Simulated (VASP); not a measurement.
Here is a VASP 6.6.1 calculation.

Contents of INCAR:

```
PREC = Accurate
ENCUT = 500
EDIFF = 1E-6
ISMEAR = 0
SIGMA = 0.15
LREAL = False
LASPH = True
NELM = 120
ALGO = Normal
ISIF = 2
LWAVE = False
LCHARG = False
GGA = PE
NBANDS = 36
GGA_COMPAT = False
```

KPOINTS

```
regular mesh
0
Gamma
  3 3 2
```

POSCAR

```
ZnCd2SeS2
1.0
    4.0419531365     -0.0000000025      0.0000000000
   -2.0209765661      3.5004340984      0.0000000000
    0.0000000000      0.0000000000     10.6548007639
Zn Cd Se S
1 2 1 2
Direct
    0.0000000000      0.0000000000      0.5000000000
    0.3333333333      0.6666666667      0.3677127675
    0.3333333333      0.6666666667      0.6322872325
    0.0000000000      0.0000000000      0.0000000000
    0.3333333333      0.6666666667      0.8637543023
    0.3333333333      0.6666666667      0.1362456977
```

Potentials or basis: VASP PAW PBE potentials, release 64 (Zn, Cd, Se, S).

Launch:

```console
$ cat potpaw_PBE.64/Zn/POTCAR potpaw_PBE.64/Cd/POTCAR potpaw_PBE.64/Se/POTCAR potpaw_PBE.64/S/POTCAR > POTCAR
$ mpirun -np 1 vasp_std > vasp.out
```

Question: What does it give for the pressure?

Answer: 0.3 GPa.

Question: What does it give for the largest force?

Answer: 0.038 eV/Å.

Stress tensor (GPa, compression positive):
```
-0.06  0.00  0.00
 0.00 -0.06  0.00
 0.00  0.00  0.92
```

Caveat: the k points lie up to 0.60 Å⁻¹ apart.

The PBE single point behind this (6 atoms in its input) took 76 s on one MPI rank of AMD EPYC 7R13. The host was shared, so the time is rough.
